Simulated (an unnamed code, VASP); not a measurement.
Si: VASP beside the unnamed code

```
CELL_PARAMETERS angstrom
-3.32703 3.32703 1.92232
3.32703 -3.32703 1.92232
3.32703 3.32703 -1.92232
ATOMIC_POSITIONS crystal
Si 0.17878 0.17878 0.35756
Si 0.82122 0.82122 0.64244
Si 0.17878 0.82122 0.00000
Si 0.82122 0.17878 0.00000
```

Alike in both runs: functional r2SCAN; k mesh 10 × 10 × 10; occupations gaussian, width 0.02 eV; no spin polarisation.

The unnamed code relaxed the structure, and its values are those at the end. VASP's run is a single point on that final structure, the one shown.

```csv
,VASP,unnamed code
version,VASP 6.6.1,unnamed code
potentials or method,"VASP PAW PBE potentials, release 64 (Si)","scalar-relativistic, plane waves, PAW"
plane-wave cutoff (eV),550,500
valence electrons in the cell,16,16
```

VASP gave:

| Item | Value |
| --- | --- |
| gap on the k mesh at the Fermi level (eV) | 0.50 |
| least direct gap on the mesh (eV) | 0.60 |
| pressure (GPa) | -0.2 |

Which values does the unnamed code return?

gap on the k mesh at the Fermi level (eV): 0.48; least direct gap on the mesh (eV): 0.59; pressure (GPa): 0.0.

VASP's potentials were made for PBE, not for r2SCAN. With one functional, cell and mesh, what is left measures potentials, basis and numerics.

Cost of the runs:

|  | VASP | unnamed code |
| --- | --- | --- |
| wall time | not given | 9.7 s |
| run on | 1 core | 4 threads |
| processor | Intel Xeon 8259CL | Intel Xeon Platinum 8488C (Sapphire Rapids) |
| launch command | `mpirun -np 1 vasp_std > vasp.out` | `dft run input.yaml --threads 4 --pin off --max-ram 10240MiB --backend cpu --events-out ev --progress --plain --runs-dir out` |

Each run was timed once on a shared host, so it is rough. The unnamed code's time covers its whole relaxation, of 4 steps. The unnamed code was a development build. These times show the scale of the cost.
